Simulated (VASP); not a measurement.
Input of a VASP 6.6.1 run:

The input POSCAR:

```
SnSeS
1.0
    3.7602027100      0.0000000000      0.0000000000
   -1.8801013600      3.2564310700      0.0000000000
    0.0000000000      0.0000000000      6.3640250100
Sn Se S
1 1 1
Direct
    0.3333333333      0.6666666667      0.0076460600
    0.0000000000      0.0000000000      0.7577104000
    0.6666666667      0.3333333333      0.2346445400
```

The input INCAR.step1:

```
PREC = Accurate ; ENCUT = 440
EDIFF = 1E-5 ; ISMEAR = -1
SIGMA = 0.05 ; LREAL = F
LASPH = T ; NELM = 120
ALGO = Normal ; ISIF = 2
LWAVE = T ; GGA = PE
NBANDS = 20 ; GGA_COMPAT = F
```

Contents of INCAR.step2:

```
PREC = Accurate ; ENCUT = 440
EDIFF = 1E-6 ; ISMEAR = -1
SIGMA = 0.05 ; LREAL = F
LASPH = T ; NELM = 120
ALGO = Normal ; ISIF = 2
LWAVE = F ; LCHARG = T
METAGGA = R2SCAN ; LHFCALC = T
AEXX = 0.1 ; LMIXTAU = T
PRECFOCK = Normal ; LELF = T
LVHAR = T ; ISTART = 1
NBANDS = 20 ; GGA_COMPAT = F
```

Contents of KPOINTS:

```
Automatic mesh
0
Gamma
  4 4 2
```

Potentials or basis: VASP PAW PBE potentials, release 64 (Sn_d, Se, S).

Command:

```console
$ cat potpaw_PBE.64/Sn_d/POTCAR potpaw_PBE.64/Se/POTCAR potpaw_PBE.64/S/POTCAR > POTCAR
$ cp INCAR.step1 INCAR
$ mpirun -np 1 vasp_std > vasp.out
$ cp INCAR.step2 INCAR
$ mpirun -np 1 vasp_std > vasp.out
```

Task: Predict the pressure.

Result: -0.7 GPa.

Task: Predict the band gap on the k mesh.

Result: 1.82 eV (least direct gap 2.37 eV).

Task: What does it give for the largest force?

Result: 0.182 eV/Å.

Forces in eV/Å, atoms in the order of the input:
```
Sn   0.000  0.000 -0.019
Se   0.000  0.000  0.182
S    0.000  0.000 -0.162
```

Caveat: the k points lie up to 0.49 Å⁻¹ apart; the PAW data sets were made with another functional, which shifts forces and pressure a little; spin-orbit coupling is left out, which moves the levels of the heavy elements. A k mesh can miss the band edges.

Time and hardware: the r2SCANh single point behind this (3 atoms in its input) took 12 min of wall time on one MPI rank of Intel Xeon 8481C. The host was shared, so the time is rough.
